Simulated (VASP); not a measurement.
Crystal: AlAs.

```
As Al
1.0
     0.00000    2.88591    2.88591
     2.88591    0.00000    2.88591
     2.88591    2.88591    0.00000
As Al
1 1
Direct
  0.75000 0.75000 0.75000
  0.00000 0.00000 0.00000
```

Base run:

- Program: VASP 6.6.1
- Functional: PBE exchange alone
- Potentials or basis: VASP PAW PBE potentials, release 64 (As, Al)
- Cutoff: 500 eV
- k mesh: 8 × 8 × 8
- Occupations: fermi-dirac, width 0.05 eV
- Spin: no spin polarisation

Its results: band gap on the k mesh 1.69 eV, direct; pressure 6.0 GPa.

Q: After a change of settings the same cell gave: band gap on the k mesh 1.41 eV, indirect (least direct gap 1.53 eV); pressure -3.1 GPa. Which change was it?
A. functional from PBE exchange alone to r2SCAN; cutoff from 500 eV to 550 eV
B. functional from PBE exchange alone to LDA; potentials or basis from VASP PAW PBE potentials, release 64 (As, Al) to VASP PAW LDA potentials, release 64 (As, Al)
C. functional from PBE exchange alone to PBEsol
D. functional from PBE exchange alone to RPBE; dispersion from none to D4

A: C.

Caveats: the PAW data sets were made with another functional, which shifts forces and pressure a little (some runs).

Timing: 5 timed runs behind this (inputs of 2 atoms) took 17 to 36 s of wall time each (median 27 s), on one MPI rank of AMD EPYC 7R13 or Intel Xeon 6975P-C (Granite Rapids). Among them: PBEsol single point, 17 s; RPBE+D4 single point, 36 s. The times give a sense of scale, and aren't a controlled comparison. The hosts were shared with other jobs, which can slow a run.
